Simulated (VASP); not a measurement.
# BiB: single point with r2SCAN

The system is BiB.

```
B Bi
1.0
     3.99507    0.00000    0.00000
    -1.99754    3.45983    0.00000
     0.00000    0.00000    6.37545
B Bi
2 2
Cartesian
  0.0000 2.3066 -0.0107
  1.9975 1.1533 3.1770
  0.0000 2.3066 2.4015
  1.9975 1.1533 5.5892
```

This cell differs from its parent crystal: biaxial xy strain +3.4%.

```json
{
 "Program": "VASP 6.6.1",
 "Task": "single point",
 "Functional": "r2SCAN",
 "Potentials or basis": "VASP PAW PBE potentials, release 64 (B, Bi_d)",
 "Cutoff": "520 eV",
 "k mesh": "12 × 12 × 4",
 "Occupations": "fermi-dirac, width 0.02 eV",
 "Spin": "no spin polarisation",
 "Dipole correction": "no",
 "Further INCAR settings": "ALGO = Normal; EDIFF = 1e-06; NBANDS = 26"
}
```

| Quantity | Value |
| --- | --- |
| Pressure | -4.4 GPa |
| Largest force | 0.036 eV/Å |
| Band gap on the k mesh | zero (bands 18 and 19 overlap by 0.14 eV) |

Forces in eV/Å, atoms in the order of the input:
```
B    0.000  0.000  0.036
B    0.000  0.000  0.036
Bi   0.000  0.000 -0.036
Bi   0.000  0.000 -0.036
```

Stress tensor (GPa, compression positive):
```
-6.06  0.00  0.00
 0.00 -6.06  0.00
 0.00  0.00 -1.21
```

Levels at points of the mesh, in eV from the Fermi level:
| k point | band 16 | band 17 | band 18 | band 19 | band 20 | band 21 |
| --- | --- | --- | --- | --- | --- | --- |
| (0.00, 0.00, 0.00) | -0.25 | 0.01 | 0.09 | 0.09 | 0.11 | 2.55 |
| (0.50, 0.00, 0.00) | -3.48 | -2.90 | -1.57 | 0.68 | 1.83 | 3.67 |
| (0.00, 0.00, 0.50) | -1.02 | -1.02 | -1.02 | 0.53 | 0.53 | 3.76 |
| (0.50, 0.00, 0.50) | -2.69 | -2.56 | -2.56 | 0.81 | 0.81 | 2.71 |

Wall time 5.5 min on 1 thread of Intel(R) Xeon(R) Platinum 8275CL CPU @ 3.00GHz (Skylake/Cascade Lake), on a shared host, peak memory 0.28 GiB.

Caveat: the cell differs from its parent crystal (biaxial xy strain +3.4%); the cell stands under tension; the structure was generated, so it needn't be the stable form of BiB; the PAW data sets were made with another functional, which shifts forces and pressure a little; spin-orbit coupling is left out, which moves the levels of the heavy elements.
